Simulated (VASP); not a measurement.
Runs of VASP 6.6.1 on AlN. The structure is that of space group Cc (No. 9), or close to it. The cells are those of the table. 

```csv
cell,gap on the mesh (eV),pressure (GPa),largest force (eV/Å)
"atoms relaxed from a = 3.092, b = 3.090, c = 4.950 Å, angles 87.1, 95.7, 120.0°, 4 atoms",(a),0.8,-
"atoms relaxed from a = 3.123, b = 3.097, c = 5.129 Å, angles 81.6, 106.8, 120.3°, 4 atoms",2.78,-3.6,0.01
"atoms relaxed from a = 3.092, b = 3.090, c = 5.015 Å, angles 87.2, 95.7, 120.0°, 4 atoms",(b),-1.9,0.01
"atoms relaxed from a = 3.092, b = 3.090, c = 5.082 Å, angles 87.2, 95.7, 120.0°, 4 atoms",3.94,-4.4,0.01
"atoms relaxed from a = 3.092, b = 3.090, c = 5.147 Å, angles 87.2, 95.6, 120.0°, 4 atoms",3.84,-6.7,0.01
"atoms relaxed from a = 3.123, b = 3.097, c = 5.195 Å, angles 81.7, 106.7, 120.3°, 4 atoms",2.78,-6.1,-
"atoms relaxed from a = 3.104, b = 3.092, c = 5.100 Å, angles 84.4, 101.3, 120.1°, 4 atoms",3.41,-4.1,-
"atoms relaxed from a = 3.104, b = 3.092, c = 5.165 Å, angles 84.4, 101.2, 120.1°, 4 atoms",3.36,-6.5,0.01
```

Alike in all rows: task relaxation of the atoms; level LDA; potentials or basis VASP PAW LDA potentials, release 64 (Al, N); no spin polarisation; k mesh 9 × 9 × 6; cutoff (eV) 520; smearing gaussian 0.05 eV.

Problem. Fill in the values left out.

Solution. (a) 4.09; (b) 4.02.

A k mesh can miss the band edges.

Run times: 8 timed runs behind this (LDA relaxation; inputs of 4 atoms) needed 65 s to 2.2 min of wall time each (median 92 s), on one MPI rank of Intel Xeon 6975P-C (Granite Rapids). Launch command: `mpirun -np 1 vasp_std > vasp.out`. The hosts were shared with other jobs.
